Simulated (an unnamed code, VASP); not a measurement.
Two plane-wave programs on MnHg

File INCAR:

```
SYSTEM = MnHg
PREC     = Accurate       ! precision mode
ENCUT    = 520            ! plane-wave cutoff, eV
EDIFF    = 1E-8           ! SCF threshold, eV
ISMEAR   = -1             ! smearing method
SIGMA    = 0.08           ! smearing width, eV
LREAL    = .FALSE.        ! projectors in reciprocal space
LASPH    = .TRUE.         ! aspherical terms in the spheres
NELM     = 150            ! most SCF steps
ALGO     = Normal         ! electronic algorithm
ISIF     = 2              ! what is computed and relaxed
LWAVE    = .FALSE.        ! write WAVECAR
LCHARG   = .FALSE.        ! write CHGCAR
ISPIN    = 2              ! spin polarisation
MAGMOM   = 4 0            ! initial moments
LORBIT   = 11             ! projections on sites
LMAXMIX  = 4              ! l up to which the mixer works
GGA      = PE             ! functional
LEFG     = .TRUE.       
NBANDS   = 24             ! bands
```

KPOINTS

```
regular mesh
0
G
  11 11 11
  0 0 0
```

Contents of POSCAR:

```
MnHg
1.0
    3.2701972106      0.0000000000      0.0000000000
    0.0000000000      3.2701972106      0.0000000000
    0.0000000000      0.0000000000      3.2701972106
Mn Hg
1 1
Direct
    0.5000000000      0.5000000000      0.5000000000
    0.0000000000      0.0000000000      0.0000000000
```

Input for the unnamed code:

```yaml
crystal:
  lattice:
    - [3.2701972106, 0.0, 0.0]
    - [0.0, 3.2701972106, 0.0]
    - [0.0, 0.0, 3.2701972106]
  atoms:
    - { symbol: Mn, position: [0.5, 0.5, 0.5], spin: 4.0 }
    - { symbol: Hg, position: [0.0, 0.0, 0.0] }
magnetization:
  spin_polarized: true
kpoints:
  mp_grid: { grid: [11, 11, 11] }
scf:
  occupations: { method: fermi_dirac, width: 0.08 }
hamiltonian:
  xc: pbe
  pseudopotentials: { kind: paw }
output:
  forces: true
  stress: true
  eigenvalues: true
  efg: { contact_densities: true }
```

Change from the starting cell: volume scaled by 0.96, PAW files.

Alike in both runs: task electric field gradients; functional PBE; k mesh 11 × 11 × 11; occupations fermi-dirac, width 0.08 eV; collinear spin.

|  | VASP | unnamed code |
| --- | --- | --- |
| version | VASP 6.6.1 | unnamed code |
| potentials or method | VASP PAW PBE potentials, release 64 (Mn_pv, Hg) | PAW with the unnamed code's default frozen-core files, scalar-relativistic |
| plane-wave cutoff (eV) | 520 | 420 |
| valence electrons in the cell | 25 | 35 |

|  | VASP | unnamed code | unnamed code less VASP |
| --- | --- | --- | --- |
| pressure (GPa) | 4.3 | 3.7 | -0.59 |
| net moment per atom (μB) | 1.90 | 1.89 | -0.004 |
| size of the moment on the site where the two differ most (μB) | 3.73 | 3.76 | +0.035 |

Site moments also hang on the region over which each program counts them. VASP's potentials hold 25 valence electrons a cell and the unnamed code's 35, so a difference there can come from the potentials and not from the codes.

Spin-orbit coupling is off throughout.
